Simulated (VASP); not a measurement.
# Ti3C2 (P-3m1) in VASP: single point with PBEsol

Aim: the single point of Ti3C2 with PBEsol.

All numbers are computed with VASP 6.6.1; they aren't measurements. Logs are shortened: lines on timing, memory, paths and dates and some standing lists are left out, and cuts for length are marked.

## Step 1: The cell of the first run

The structure is trigonal, space group P-3m1 (No. 164). Conventional cell: a = 3.042 Å, b = 3.042 Å, c = 14.985 Å, α = 90.00°, β = 90.00°, γ = 120.00°. Ti (site symmetry 3m) has 3 C at 2.25 Å and 10 Ti at 2.81 to 3.04 Å within 3.1 Å. Within 2.5 Å of Ti (site symmetry 3m) lie 3 C at 1.90 Å. Ti (site symmetry -3m) has 6 C at 2.01 Å within 2.7 Å. Ti (site symmetry -3m) has 6 C at 2.36 Å and 12 Ti at 2.89 to 3.04 Å within 3.1 Å. C (site symmetry 3m) has 6 Ti at 2.01 to 2.25 Å and 3 C at 2.64 Å within 2.7 Å. C (site symmetry 3m) has 6 Ti at 1.90 to 2.36 Å within 2.5 Å.

## Step 2: Single point, PBEsol (atoms displaced along a vibrational mode)

The input, INCAR:

```
  ALGO = Normal
  EDIFF = 1E-6
  ENCUT = 520
  GGA = PS
  ISIF = 2
  ISMEAR = 0
  LASPH = T
  LCHARG = T
  LELF = T
  LREAL = F
  LVHAR = T
  LWAVE = F
  NBANDS = 55
  NELM = 60
  PREC = Accurate
  SIGMA = 0.15
```

The input, KPOINTS:

```
k-points
0
Gamma
  18 18 4
```

The input, POSCAR:

```
Ti3C2
1.0
    3.0420899491      0.0000000000      0.0000000000
   -1.5210449746      2.6345271765      0.0000000000
    0.0000000000      0.0000000000     14.9846493651
Ti C
6 4
Direct
    0.3333333333      0.6666666667      0.8408896242
    0.6666666667      0.3333333333      0.3466933058
    0.6666666667      0.3333333333      0.1591103758
    0.3333333333      0.6666666667      0.6533066942
    0.0000000000      0.0000000000      0.0000000000
    0.0000000000      0.0000000000      0.5000000000
    0.6666666667      0.3333333333      0.9344015327
    0.3333333333      0.6666666667      0.3943605557
    0.6666666667      0.3333333333      0.6056394443
    0.3333333333      0.6666666667      0.0655984673
```

Potentials or basis: VASP PAW PBE potentials, release 64 (Ti_sv, C).

Run with:

```bash
$ cat potpaw_PBE.64/Ti_sv/POTCAR potpaw_PBE.64/C/POTCAR > POTCAR
$ mpirun -np 1 vasp_std > vasp.out
```

OUTCAR:

```text
EDIFF = 1E-6
   ENCUT = 520
   GGA = PS
   ISIF = 2
   ISMEAR = 0
   LASPH = T
   LREAL = F
   NELM = 60
   PREC = Accurate

 ion  position               nearest neighbor table
   1  0.333  0.667  0.841-   7 2.25   7 2.25   7 2.25   4 2.81
   2  0.667  0.333  0.347-   8 1.90   8 1.90   8 1.90   3 2.81   6 2.89   6 2.89   6 2.89
   3  0.667  0.333  0.159-  10 2.25  10 2.25  10 2.25   2 2.81
   4  0.333  0.667  0.653-   9 1.90   9 1.90   9 1.90   1 2.81   6 2.89   6 2.89   6 2.89
   5  0.000  0.000  0.000-   7 2.01  10 2.01   7 2.01  10 2.01   7 2.01  10 2.01
   6  0.000  0.000  0.500-   8 2.36   9 2.36   9 2.36   8 2.36   9 2.36   8 2.36   2 2.89   4 2.89
                             4 2.89   2 2.89   2 2.89   4 2.89
   7  0.667  0.333  0.934-   5 2.01   5 2.01   5 2.01   1 2.25   1 2.25   1 2.25
   8  0.333  0.667  0.394-   2 1.90   2 1.90   2 1.90   6 2.36   6 2.36   6 2.36
   9  0.667  0.333  0.606-   4 1.90   4 1.90   4 1.90   6 2.36   6 2.36   6 2.36
  10  0.333  0.667  0.066-   5 2.01   5 2.01   5 2.01   3 2.25   3 2.25   3 2.25

  LATTYP: Found a hexagonal cell.
 ALAT       =     3.0420899491
 C/A-ratio  =     4.9257745878

  Lattice vectors:

 A1 = (   3.0420899491,   0.0000000000,   0.0000000000)
 A2 = (  -1.5210449746,   2.6345271765,   0.0000000000)
 A3 = (   0.0000000000,   0.0000000000,  14.9846493651)

Analysis of symmetry for initial positions (statically):
=====================================================================
 Subroutine PRICEL returns:
 Original cell was already a primitive cell.

 Routine SETGRP: Setting up the symmetry group for a
 hexagonal supercell.

 Subroutine GETGRP returns: Found 12 space group operations
 (whereof 12 operations were pure point group operations)
 out of a pool of 24 trial point group operations.

The static configuration has the point symmetry D_3d.

Analysis of symmetry for dynamics (positions and initial velocities):
=====================================================================
 Subroutine PRICEL returns:
 Original cell was already a primitive cell.

 Routine SETGRP: Setting up the symmetry group for a
 hexagonal supercell.

 Subroutine GETGRP returns: Found 12 space group operations
 (whereof 12 operations were pure point group operations)
 out of a pool of 24 trial point group operations.

The dynamic configuration has the point symmetry D_3d.

 Subroutine INISYM returns: Found 12 space group operations
 (whereof 12 operations are pure point group operations),
 and found     1 'primitive' translations

----------------------------------------------------------------------------------------

                                     Primitive cell

  volume of cell :     120.0940

  direct lattice vectors                    reciprocal lattice vectors
     3.042089949  0.000000000  0.000000000     0.328721378  0.189787376  0.000000000
    -1.521044975  2.634527176  0.000000000     0.000000000  0.379574752  0.000000000
     0.000000000  0.000000000 14.984649365     0.000000000  0.000000000  0.066734962

  length of vectors
     3.042089949  3.042089949 14.984649365     0.379574752  0.379574752  0.066734962

  position of ions in fractional coordinates (direct lattice)
     0.333333333  0.666666667  0.840889624
     0.666666667  0.333333333  0.346693306
     0.666666667  0.333333333  0.159110376
     0.333333333  0.666666667  0.653306694
     0.000000000  0.000000000  0.000000000
     0.000000000  0.000000000  0.500000000
     0.666666667  0.333333333  0.934401533
     0.333333333  0.666666667  0.394360556
     0.666666667  0.333333333  0.605639444
     0.333333333  0.666666667  0.065598467

  ion indices of the primitive-cell ions
   primitive index   ion index
                 1           1
                 2           2
                 3           3
                 4           4
                 5           5
                 6           6
                 7           7
                 8           8
                 9           9
                10          10

----------------------------------------------------------------------------------------

 KPOINTS: k-points

Automatic generation of k-mesh.
 Grid dimensions read from file:
 generate k-points for:   18   18    4

 Generating k-lattice:

  Cartesian coordinates                     Fractional coordinates (reciprocal lattice)
     0.018262299  0.010543743  0.000000000     0.055555556  0.000000000  0.000000000
     0.000000000  0.021087486  0.000000000     0.000000000  0.055555556  0.000000000
     0.000000000  0.000000000  0.016683740     0.000000000  0.000000000  0.250000000

  Length of vectors
     0.021087486  0.021087486  0.016683740

  Shift w.r.t. Gamma in fractional coordinates (k-lattice)
     0.000000000  0.000000000  0.000000000

 Subroutine IBZKPT returns following result:
 ===========================================

 Found    138 irreducible k-points:

 Following reciprocal coordinates:
            Coordinates               Weight
  0.000000  0.000000  0.000000      1.000000
  0.055556  0.000000  0.000000      6.000000
  0.111111  0.000000  0.000000      6.000000
  0.166667  0.000000  0.000000      6.000000
  0.222222  0.000000  0.000000      6.000000
  0.277778 -0.000000  0.000000      6.000000
[... 16 lines left out ...]
  0.333333  0.111111  0.000000     12.000000
  0.388889  0.111111  0.000000     12.000000
 [... further k-points ...]
   k-points           NKPTS =    138   k-points in BZ     NKDIM =    138   number of bands    NBANDS=     55
   number of dos      NEDOS =    301   number of ions     NIONS =     10
   total plane-waves  NPLWV =  64512
   dimension x,y,z NGX =    24 NGY =   24 NGZ =  112
   dimension x,y,z NGXF=    48 NGYF=   48 NGZF=  224
   ions per type =               6   4
   NGX,Y,Z   is equivalent  to a cutoff of  13.12, 13.12, 12.43 a.u.
   NGXF,Y,Z  is equivalent  to a cutoff of  26.23, 26.23, 24.85 a.u.
 SYSTEM =  unknown system
   PREC   = accura    normal or accurate (medium, high low for compatibility)
   ISTART =      0    job   : 0-new  1-cont  2-samecut
   ICHARG =      2    charge: 1-file 2-atom 10-const
   ISPIN  =      1    spin polarized calculation?
   LNONCOLLINEAR =      F non collinear calculations
   LSORBIT =      F    spin-orbit coupling
   LASPH  =      T    aspherical Exc in radial PAW
   ENCUT  =  520.0 eV  38.22 Ry    6.18 a.u.   5.66  5.66 27.86*2*pi/ulx,y,z
   NELM   =     60;   NELMIN=  2; NELMDL= -5     # of ELM steps
   EDIFF  = 0.1E-05   stopping-criterion for ELM
   LREAL  =      F    real-space projection
   EDIFFG = 0.1E-04   stopping-criterion for IOM
   NSW    =      0    number of steps for IOM
   IBRION =     -1    ionic relax: 0-MD 1-quasi-New 2-CG
   NFREE  =      0    steps in history (QN), initial steepest desc. (CG)
   ISIF   =      2    stress and relaxation
   ISYM   =      2    0-nonsym 1-usesym 2-fastsym
   POTIM  = 0.5000    time-step for ionic-motion
   TEBEG  =    0.0;   TEEND  =   0.0 temperature during run
   PSTRESS=    0.0 pullay stress
   NELECT =      88.0000    total number of electrons
   NUPDOWN=      -1.0000    fix difference up-down
   EMIN   =  10.00;   EMAX   =-10.00  energy-range for DOS
   EFERMI =   0.00;   METHOD = LEGACY
   ISMEAR =     0;   SIGMA  =   0.15  broadening in eV -4-tet -1-fermi 0-gaus
   EFERMI_NEDOS =   21; number of points for ismear=-14 and -15
   IALGO  =     38    algorithm
   IMIX   =      4    mixing-type and parameters
     AMIX     =   0.40;   BMIX     =  1.00
     AMIX_MAG =   1.60;   BMIX_MAG =  1.00
  volume/ion in A,a.u.               =      12.01        81.04
  Fermi-wavevector in a.u.,A,eV,Ry     =   1.475917  2.789079 29.637994  2.178331
  Thomas-Fermi vector in A             =   2.590508
   LORBIT       =      0    0 simple, 1 ext, 2 COOP (PROOUT), +10 PAW based schemes
   GGA     = PS    functional components
   LHFCALC =     F    Hartree Fock is set to
   AEXX    =    0.0000 exact exchange contribution
   IVDW    =     0    specifies the selected vdW correction
   LEPSILON=     F    determine dielectric tensor
   LRPA    =     F    only Hartree local field effects (RPA)
 non-spin polarized calculation
 Gauss-broadening in eV      SIGMA  =   0.15
  energy-cutoff  :      520.00
  volume of cell :      120.09
 maximum number of plane-waves:      3260
 NGX is ok and might be reduce to    24

 number of electron      87.9999991 magnetization

 Free energy of the ion-electron system (eV)
  ---------------------------------------------------
  ext. energy  EPLUGINS =         0.00000000
  ---------------------------------------------------
  free energy    TOTEN  =       -92.45580626 eV

  energy without entropy =      -92.41120904  energy(sigma->0) =      -92.43350765

 E-fermi :   8.6906     XC(G=0): -12.1682

 val. band max:        8.6900009105   @ k =  -0.0556   0.1667   0.2500
 cond. band min:       8.6919964428   @ k =   0.0000   0.1111   0.2500
 fundamental gap:      0.0019955324
 Fermi energy:         8.6906355713

 k-point     1 :       0.0000    0.0000    0.0000
  band No.  band energies     occupation
      1     -48.1073      2.00000
      2     -48.1058      2.00000
      3     -48.0539      2.00000
      4     -47.5177      2.00000
      5     -47.5124      2.00000
      6     -47.1242      2.00000
[... 47 lines left out ...]
     54      10.4053      0.00000
     55      10.7420      0.00000

 k-point     2 :       0.0556    0.0000    0.0000
  band No.  band energies     occupation
      1     -48.1058      2.00000
      2     -48.1043      2.00000
      3     -48.0523      2.00000
      4     -47.5159      2.00000
      5     -47.5107      2.00000
      6     -47.1223      2.00000
[... 47 lines left out ...]
     54      10.3572      0.00000
     55      10.7387      0.00000
[... 1216 lines left out ...]
     54      11.3536      0.00000
     55      11.5315      0.00000

 k-point    24 :       0.3889    0.1111    0.0000
  band No.  band energies     occupation
      1     -48.0573      2.00000
      2     -48.0572      2.00000
      3     -47.9997      2.00000
      4     -47.4579      2.00000
      5     -47.4573      2.00000
      6     -47.0611      2.00000
[... 47 lines left out ...]
     54      11.4780      0.00000
     55      11.5981      0.00000

 [... further k-points ...]

------------------------ aborting loop because EDIFF is reached ----------------------------------------

  FORCE on cell =-STRESS in cart. coord.  units (eV):
  Direction    XX          YY          ZZ          XY          YZ          ZX
  --------------------------------------------------------------------------------------
  -------------------------------------------------------------------------------------
  Total        9.3456161      9.3456161      2.2713728     -0.0000000      0.0000000      0.0000000
  in kB      124.6801164    124.6801164     30.3024456     -0.0000000      0.0000000      0.0000000
  external PRESSURE =      93.2208928 kB  Pullay stress =       0.0000000 kB

 VOLUME and BASIS-vectors are now :
 -----------------------------------------------------------------------------
  energy-cutoff  :      520.00
  volume of cell :      120.09
      direct lattice vectors                 reciprocal lattice vectors
     3.042089949  0.000000000  0.000000000     0.328721378  0.189787376  0.000000000
    -1.521044975  2.634527176  0.000000000     0.000000000  0.379574752  0.000000000
     0.000000000  0.000000000 14.984649365     0.000000000  0.000000000  0.066734962

 POSITION                                       TOTAL-FORCE (eV/Angst)
 -----------------------------------------------------------------------------------
     -0.00000      1.75635     12.60044        -0.000000      0.000000      2.515314
      1.52104      0.87818      5.19508        -0.000000      0.000000     -3.716521
      1.52104      0.87818      2.38421         0.000000     -0.000000     -2.515314
     -0.00000      1.75635      9.78957        -0.000000     -0.000000      3.716521
      0.00000      0.00000      0.00000         0.000000     -0.000000      0.000000
      0.00000      0.00000      7.49232         0.000000     -0.000000      0.000000
      1.52104      0.87818     14.00168         0.000000     -0.000000     -5.958316
     -0.00000      1.75635      5.90935         0.000000      0.000000      5.227821
      1.52104      0.87818      9.07529        -0.000000     -0.000000     -5.227821
     -0.00000      1.75635      0.98297         0.000000     -0.000000      5.958316
 -----------------------------------------------------------------------------------
    total drift:                                0.000000      0.000000      0.000000

  FREE ENERGIE OF THE ION-ELECTRON SYSTEM (eV)
  ---------------------------------------------------
  free  energy   TOTEN  =       -92.4558062604 eV

  energy  without entropy=      -92.4112090419  energy(sigma->0) =      -92.43350765
```

Wall time 39 min (1 thread of Intel Xeon 8259CL, shared host); peak memory 0.67 GiB.

What came out:

* Free energy: -92.4558 eV
* Pressure: 9.3 GPa
* Largest force: 5.958 eV/Å
* Band gap on the k mesh: zero (bands 44 and 45 overlap by 0.32 eV)

Forces in eV/Å, atoms in the order of the input:
```
Ti   0.000  0.000  2.515
Ti   0.000  0.000 -3.717
Ti   0.000  0.000 -2.515
Ti   0.000  0.000  3.717
Ti   0.000  0.000  0.000
Ti   0.000  0.000  0.000
C    0.000  0.000 -5.958
C    0.000  0.000  5.228
C    0.000  0.000 -5.228
C    0.000  0.000  5.958
```

Stress tensor (GPa, compression positive):
```
12.47  0.00  0.00
 0.00 12.47  0.00
 0.00  0.00  3.03
```

Caveat: the cell differs from its parent crystal (atoms displaced along a vibrational mode); the stress differs along the axes, from 3 to 12 GPa; the PAW data sets were made with another functional, which shifts forces and pressure a little.
